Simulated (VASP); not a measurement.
# Au in VASP: a series of runs, part 2 of 2

VASP 6.6.1.

## (3) Single point, PBE

Contents of INCAR:

```
SYSTEM = Au
PREC = Accurate ; ENCUT = 520
EDIFF = 1E-7 ; ISMEAR = -1
SIGMA = 0.05 ; LREAL = .False.
LASPH = .True. ; NELM = 60
ALGO = Normal ; ISIF = 2
LWAVE = .False. ; LCHARG = .True.
LDIPOL = .True. ; IDIPOL = 3
DIPOL = 0.5 0.5 0.500 ; GGA = PE
LELF = .True. ; LVHAR = .True.
LVACPOTAV = .True. ; NBANDS = 36
```

Contents of KPOINTS:

```
Automatic mesh
0
Gamma
  12 9 1
  0 0 0
```

Contents of POSCAR:

```
Au
1.0
    2.9400990585      0.0000000000      0.0000000000
    0.0000000000      4.1579279633      0.0000000000
    0.0000000000      0.0000000000     21.8802000000
Au
5
Direct
    0.0000000000      0.0000000000      0.3697836719
    0.5000000000      0.5000000000      0.4291948294
    0.0000000000      0.0000000000      0.5000000000
    0.5000000000      0.5000000000      0.5708051708
    0.0000000000      0.0000000000      0.6302163279
```

Potentials or basis: VASP PAW PBE potentials, release 64 (Au).

The run is started by

```bash
$ cat potpaw_PBE.64/Au/POTCAR > POTCAR
$ mpirun -np 1 vasp_std > vasp.out
```

OUTCAR:

```text
SYSTEM = Au
   PREC = Accurate
   ENCUT = 520
   EDIFF = 1E-7
   ISMEAR = -1
   LREAL = .False.
   LASPH = .True.
   NELM = 60
   ISIF = 2
   GGA = PE

 ion  position               nearest neighbor table
   1  0.000  0.000  0.370-   3 2.85   2 2.86   2 2.86   2 2.86   2 2.86
   2  0.500  0.500  0.429-   1 2.86   1 2.86   1 2.86   1 2.86   3 2.98   3 2.98   3 2.98   3 2.98
                             4 3.10
   3  0.000  0.000  0.500-   5 2.85   1 2.85   2 2.98   2 2.98   2 2.98   2 2.98   4 2.98   4 2.98
                             4 2.98   4 2.98
   4  0.500  0.500  0.571-   5 2.86   5 2.86   5 2.86   5 2.86   3 2.98   3 2.98   3 2.98   3 2.98
                             2 3.10
   5  0.000  0.000  0.630-   3 2.85   4 2.86   4 2.86   4 2.86   4 2.86

  LATTYP: Found a simple orthorhombic cell.
 ALAT       =     2.9400990585
 B/A-ratio  =     1.4142135624
 C/A-ratio  =     7.4419941521

  Lattice vectors:

 A1 = (   2.9400990585,   0.0000000000,   0.0000000000)
 A2 = (   0.0000000000,   4.1579279633,   0.0000000000)
 A3 = (   0.0000000000,   0.0000000000,  21.8802000000)

Analysis of symmetry for initial positions (statically):
=====================================================================
 Subroutine PRICEL returns:
 Original cell was already a primitive cell.

[... 180 lines left out ...]

 val. band max:       -0.4027621450   @ k =   0.5000   0.0000   0.0000
 cond. band min:      -0.3535451765   @ k =   0.2500   0.2222   0.0000
 fundamental gap:      0.0492169685
 Fermi energy:        -0.3998236874

 k-point     1 :       0.0000    0.0000    0.0000
  band No.  band energies     occupation
      1      -8.9511      2.00000
      2      -7.4451      2.00000
      3      -6.5817      2.00000
      4      -6.2007      2.00000
      5      -6.0872      2.00000
      6      -5.6115      2.00000
[... 925 lines left out ...]
     35       6.1612      0.00000
     36       6.1668      0.00000

 [... further k-points ...]
[... 5 lines left out ...]
  --------------------------------------------------------------------------------------
  -------------------------------------------------------------------------------------
  Total       -3.6727330     -1.4913091     -0.1076405      0.0000000      0.0000000      0.0000000
  in kB      -21.9993436     -8.9328086     -0.6447567      0.0000000      0.0000000      0.0000000
  external PRESSURE =     -10.5256363 kB  Pullay stress =       0.0000000 kB

 VOLUME and BASIS-vectors are now :
 -----------------------------------------------------------------------------
  energy-cutoff  :      520.00
  volume of cell :      267.48
      direct lattice vectors                 reciprocal lattice vectors
     2.940099058  0.000000000  0.000000000     0.340124594  0.000000000  0.000000000
     0.000000000  4.157927963  0.000000000     0.000000000  0.240504407  0.000000000
     0.000000000  0.000000000 21.880200000     0.000000000  0.000000000  0.045703421

 POSITION                                       TOTAL-FORCE (eV/Angst)
 -----------------------------------------------------------------------------------
      0.00000      0.00000      8.09094         0.000000      0.000000      0.010465
      1.47005      2.07896      9.39087         0.000000      0.000000     -0.005012
      0.00000      0.00000     10.94010         0.000000      0.000000      0.000000
      1.47005      2.07896     12.48933         0.000000     -0.000000      0.005012
      0.00000      0.00000     13.78926         0.000000      0.000000     -0.010465
 -----------------------------------------------------------------------------------
    total drift:                                0.000000      0.000000     -0.000001

  FREE ENERGIE OF THE ION-ELECTRON SYSTEM (eV)
  ---------------------------------------------------
  free  energy   TOTEN  =       -14.7237061273 eV

  energy  without entropy=      -14.7089110794  energy(sigma->0) =      -14.71630860

 vacuum level on the upper side and lower side of the slab         4.516         4.516
```

stdout:

```text
POSCAR found type information on POSCAR Au
 POSCAR found :  1 types and       5 ions
 scaLAPACK will be used
 LDA part: xc-table for (Slater+PW92), standard interpolation
 POSCAR, INCAR and KPOINTS ok, starting setup
 FFT: planning ... GRIDC
 FFT: planning ... GRID_SOFT
 FFT: planning ... GRID
 WAVECAR not read
 entering main loop
 -----------------------------------------------------------------------------
|                                                                             |
|           W    W    AA    RRRRR   N    N  II  N    N   GGGG   !!!           |
|           W    W   A  A   R    R  NN   N  II  NN   N  G    G  !!!           |
|           W    W  A    A  R    R  N N  N  II  N N  N  G       !!!           |
|           W WW W  AAAAAA  RRRRR   N  N N  II  N  N N  G  GGG   !            |
|           WW  WW  A    A  R   R   N   NN  II  N   NN  G    G                |
|           W    W  A    A  R    R  N    N  II  N    N   GGGG   !!!           |
|                                                                             |
|     Did not find any points to average over, which means that no vacuum     |
|     field-free region was found. Please increase the size of  your cell     |
|     in the dimension of the dipole correction to obtain accurate            |
|     workfunction values.                                                    |
|                                                                             |
 -----------------------------------------------------------------------------
```

It took 10 min on 1 thread of Intel Xeon 8259CL, shared host; peak memory 0.49 GiB.

What came out:

- Free energy: -14.7237 eV
- Largest force: 0.010 eV/Å
- Band gap on the k mesh: zero (an odd number of electrons rules out a gap without spin polarisation)

Forces in eV/Å, atoms in the order of the input:
```
Au   0.000  0.000  0.010
Au   0.000  0.000 -0.005
Au   0.000  0.000  0.000
Au   0.000  0.000  0.005
Au   0.000  0.000 -0.010
```

Caveat: spin-orbit coupling is left out, which moves the levels of the heavy elements.

## (4) Single point, PBE

Contents of INCAR:

```
ALGO     = Normal         # electronic algorithm
DIPOL    = 0.5 0.5 0.500
EDIFF    = 1E-6           # SCF threshold, eV
ENCUT    = 520            # plane-wave cutoff, eV
GGA      = PE             # functional
IDIPOL   = 3            
ISIF     = 2              # what is computed and relaxed
ISMEAR   = -1             # smearing method
LASPH    = T              # aspherical terms in the spheres
LCHARG   = F              # write CHGCAR
LDIPOL   = T            
LREAL    = F              # projectors in reciprocal space
LWAVE    = F              # write WAVECAR
NBANDS   = 36             # bands
NELM     = 100            # most SCF steps
PREC     = Accurate       # precision mode
SIGMA    = 0.05           # smearing width, eV
```

Contents of KPOINTS:

```
k-points
0
Gamma
  12 9 1
```

POSCAR is that of step 3.

The run is started by

```bash
$ cat potpaw_PBE.64/Au/POTCAR > POTCAR
$ mpirun -np 1 vasp_std > vasp.out
```

It took 10 min on 1 thread of Intel Xeon 8259CL, shared host; peak memory 0.49 GiB.

Results (log left out):

* Free energy: -14.7237 eV
* Largest force: 0.010 eV/Å
* Band gap on the k mesh: zero (an odd number of electrons rules out a gap without spin polarisation)

Forces in eV/Å, atoms in the order of the input:
```
Au   0.000  0.000  0.010
Au   0.000  0.000 -0.005
Au   0.000  0.000  0.000
Au   0.000  0.000  0.005
Au   0.000  0.000 -0.010
```

Levels at points of the mesh, in eV from the Fermi level:
```tsv
k point	band 26	band 27	band 28	band 29	band 30	band 31
(0.00, 0.00, 0.00)	-1.81	-1.58	-1.24	0.61	2.50	3.46
(0.50, 0.00, 0.00)	-0.07	0.00	0.50	0.78	1.86	3.47
```

Caveat: spin-orbit coupling is left out, which moves the levels of the heavy elements.

## (5) Single point, PBE

Contents of INCAR:

```
PREC = Accurate
ENCUT = 520
EDIFF = 1E-6
ISMEAR = -1
SIGMA = 0.05
LREAL = F
LASPH = T
NELM = 80
ALGO = Normal
ISIF = 2
LWAVE = F
LCHARG = F
GGA = PE
NBANDS = 36
```

Contents of KPOINTS:

```
regular mesh
0
Gamma
  12 9 1
```

POSCAR is that of step 4.

Potentials or basis: VASP PAW PBE potentials, release 64 (Au).

The run is started by

```bash
$ cat potpaw_PBE.64/Au/POTCAR > POTCAR
$ mpirun -np 1 vasp_std > vasp.out
```

OUTCAR:

```text
PREC = Accurate
   ENCUT = 520
   EDIFF = 1E-6
   ISMEAR = -1
   LREAL = F
   LASPH = T
   NELM = 80
   ISIF = 2
   GGA = PE

 ion  position               nearest neighbor table
   1  0.000  0.000  0.370-   3 2.85   2 2.86   2 2.86   2 2.86   2 2.86
   2  0.500  0.500  0.429-   1 2.86   1 2.86   1 2.86   1 2.86   3 2.98   3 2.98   3 2.98   3 2.98
                             4 3.10
   3  0.000  0.000  0.500-   5 2.85   1 2.85   2 2.98   2 2.98   2 2.98   2 2.98   4 2.98   4 2.98
                             4 2.98   4 2.98
   4  0.500  0.500  0.571-   5 2.86   5 2.86   5 2.86   5 2.86   3 2.98   3 2.98   3 2.98   3 2.98
[... 1144 lines left out ...]
  -------------------------------------------------------------------------------------
  Total       -3.6731831     -1.4917395     -0.1081420      0.0000000      0.0000000      0.0000000
  in kB      -22.0020400     -8.9353868     -0.6477608      0.0000000      0.0000000      0.0000000
  external PRESSURE =     -10.5283959 kB  Pullay stress =       0.0000000 kB

 VOLUME and BASIS-vectors are now :
 -----------------------------------------------------------------------------
  energy-cutoff  :      520.00
  volume of cell :      267.48
      direct lattice vectors                 reciprocal lattice vectors
     2.940099058  0.000000000  0.000000000     0.340124594  0.000000000  0.000000000
     0.000000000  4.157927963  0.000000000     0.000000000  0.240504407  0.000000000
     0.000000000  0.000000000 21.880200000     0.000000000  0.000000000  0.045703421

 POSITION                                       TOTAL-FORCE (eV/Angst)
 -----------------------------------------------------------------------------------
      0.00000      0.00000      8.09094         0.000000      0.000000      0.010444
      1.47005      2.07896      9.39087         0.000000      0.000000     -0.005020
      0.00000      0.00000     10.94010         0.000000      0.000000      0.000000
      1.47005      2.07896     12.48933         0.000000      0.000000      0.005020
      0.00000      0.00000     13.78926         0.000000      0.000000     -0.010444
 -----------------------------------------------------------------------------------
    total drift:                                0.000000     -0.000000     -0.000001

  FREE ENERGIE OF THE ION-ELECTRON SYSTEM (eV)
  ---------------------------------------------------
  free  energy   TOTEN  =       -14.7237060184 eV

  energy  without entropy=      -14.7089109619  energy(sigma->0) =      -14.71630849
```

OSZICAR:

```text
N       E                     dE             d eps       ncg     rms          rms(c)
DAV:   1     0.360551978142E+03    0.36055E+03   -0.23550E+04  2520   0.126E+03
DAV:   2     0.219921333716E+01   -0.35835E+03   -0.33387E+03  3052   0.256E+02
DAV:   3    -0.155959556139E+02   -0.17795E+02   -0.17365E+02  2824   0.551E+01
[... 11 lines left out ...]
DAV:  15    -0.147236988798E+02   -0.38917E-05   -0.18752E-07  1784   0.298E-03    0.384E-04
DAV:  16    -0.147237019266E+02   -0.30467E-05   -0.77760E-08  1792   0.845E-04    0.222E-04
DAV:  17    -0.147237038693E+02   -0.19428E-05   -0.19699E-08  1788   0.568E-04    0.163E-04
DAV:  18    -0.147237052581E+02   -0.13888E-05   -0.91689E-09  1680   0.426E-04    0.203E-04
DAV:  19    -0.147237060184E+02   -0.76028E-06   -0.84323E-09  1660   0.693E-04
   1 F= -.14723706E+02 E0= -.14716308E+02  d E =-.147951E-01
```

It took 9.8 min on 1 thread of Intel Xeon 8259CL, shared host; peak memory 0.49 GiB.

What came out:

```yaml
Free_energy: -14.7237 eV
Largest_force: 0.010 eV/Å
Band_gap_on_the_k_mesh: zero (an odd number of electrons rules out a gap without spin polarisation)
```

Forces on the atoms (eV/Å):
```
Au   0.000  0.000  0.010
Au   0.000  0.000 -0.005
Au   0.000  0.000  0.000
Au   0.000  0.000  0.005
Au   0.000  0.000 -0.010
```

Levels at points of the mesh, in eV from the Fermi level:
| k point | band 26 | band 27 | band 28 | band 29 | band 30 | band 31 |
| --- | --- | --- | --- | --- | --- | --- |
| (0.00, 0.00, 0.00) | -1.81 | -1.58 | -1.24 | 0.61 | 2.50 | 3.46 |
| (0.50, 0.00, 0.00) | -0.07 | 0.00 | 0.50 | 0.78 | 1.86 | 3.47 |

Caveat: there is no dipole correction, which matters where the two faces differ; spin-orbit coupling is left out, which moves the levels of the heavy elements.

## (6) Overview

```tsv
task	cell	dipole correction	gap on the mesh (eV)	largest force (eV/Å)
relaxation of the atoms	atoms relaxed	yes	none	0.01
single point	as given	yes	none	0.01
single point	as given	no	none	0.01
```

Alike in all rows: level PBE; potentials or basis VASP PAW PBE potentials, release 64 (Au); no spin polarisation; k mesh 12 × 9 × 1; cutoff (eV) 520; smearing fermi-dirac 0.05 eV.

Caveats: spin-orbit coupling is left out, which moves the levels of the heavy elements; there is no dipole correction, which matters where the two faces differ (at least some runs).

Absolute energies hang on the potentials; compare differences alone.

The gap in the log of VASP goes by the Fermi energy; the results here count the filled bands.